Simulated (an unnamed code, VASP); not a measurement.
# Mg2CdO3 in VASP and in the unnamed code

Contents of INCAR:

```
SYSTEM = Mg2CdO3
ALGO = Normal
EDIFF = 1E-7
EDIFFG = -0.01
ENCUT = 600
GGA = PE
IBRION = 2
ISIF = 3
ISMEAR = 0
LASPH = .TRUE.
LCHARG = .FALSE.
LREAL = .FALSE.
LWAVE = .FALSE.
NELM = 60
NSW = 100
PREC = Accurate
SIGMA = 0.02
```

File KPOINTS:

```
k-points
0
G
  12 12 4
  0 0 0
```

File POSCAR:

```
Mg2CdO3
1.0
    3.1262827060      0.0000000000      0.0000000000
   -1.5631413530      2.7074402428      0.0000000000
    0.0000000000      0.0000000000      7.7778715053
Mg Cd O
2 1 3
Direct
    0.3333333333      0.6666666667      0.3435703725
    0.6666666667      0.3333333333      0.6564296275
    0.0000000000      0.0000000000      0.0000000000
    0.6666666667      0.3333333333      0.1947609548
    0.3333333333      0.6666666667      0.8052390452
    0.0000000000      0.0000000000      0.5000000000
```

Input for the unnamed code:

```yaml
crystal:
  lattice:
    - [3.126282706, 0.0, 0.0]
    - [-1.563141353, 2.7074402428, 0.0]
    - [0.0, 0.0, 7.7778715053]
  atoms:
    - { symbol: Mg, position: [0.3333333333, 0.6666666667, 0.3435703725] }
    - { symbol: Mg, position: [0.6666666667, 0.3333333333, 0.6564296275] }
    - { symbol: Cd, position: [0.0, 0.0, 0.0] }
    - { symbol: O, position: [0.6666666667, 0.3333333333, 0.1947609548] }
    - { symbol: O, position: [0.3333333333, 0.6666666667, 0.8052390452] }
    - { symbol: O, position: [0.0, 0.0, 0.5] }
basis:
  ecutwfc: 420
kpoints:
  mp_grid: { grid: [12, 12, 4] }
hamiltonian:
  xc: pbe
scf:
  occupations: { method: gaussian, width: 0.02 }
output:
  forces: true
  stress: true
  eigenvalues: true
  write_density: true
  write_potential: true
  elf: true
  volumetric_format: npy
relax:
  adjacent_minimum: "off"
  f_tol: 0.01
  max_steps: 80
  cell: { stress_tol: 0.05 }
```

Alike in both runs: task relaxation of cell and atoms; functional PBE; k mesh 12 × 12 × 4; occupations gaussian, width 0.02 eV; no spin polarisation.

|  | VASP | unnamed code |
| --- | --- | --- |
| version | VASP 6.6.1 | unnamed code |
| potentials or method | VASP PAW PBE potentials, release 64 (Mg, Cd, O) | scalar-relativistic, plane waves, PAW |
| plane-wave cutoff (eV) | 600 | 420 |
| valence electrons in the cell | 34 | 58 |

```tsv
	VASP	unnamed code	unnamed code less VASP
gap on the k mesh at the Fermi level, each at its own relaxed structure (eV)	1.91	1.95	+0.034
relaxed volume (Å³/atom)	10.91	10.93	+0.016
relaxed length of the cell vector where the two differ most in proportion (Å)	3.115	3.118	+0.0034
```

VASP's potentials hold 34 valence electrons a cell and the unnamed code's 58, so a difference there can come from the potentials and not from the codes.

Cost of the runs:

- unnamed code: 49 s of wall time on 1 thread of an Arm Neoverse V2, started by `dft run input.yaml --threads 1 --pin off --max-ram 2560MiB --backend cpu --events-out ev --progress --plain --runs-dir out`.

Each run was timed once on a host shared with other jobs, which can slow it. The unnamed code's time covers its whole relaxation, of 6 steps. The unnamed code was a development build. These times show the scale of the cost.
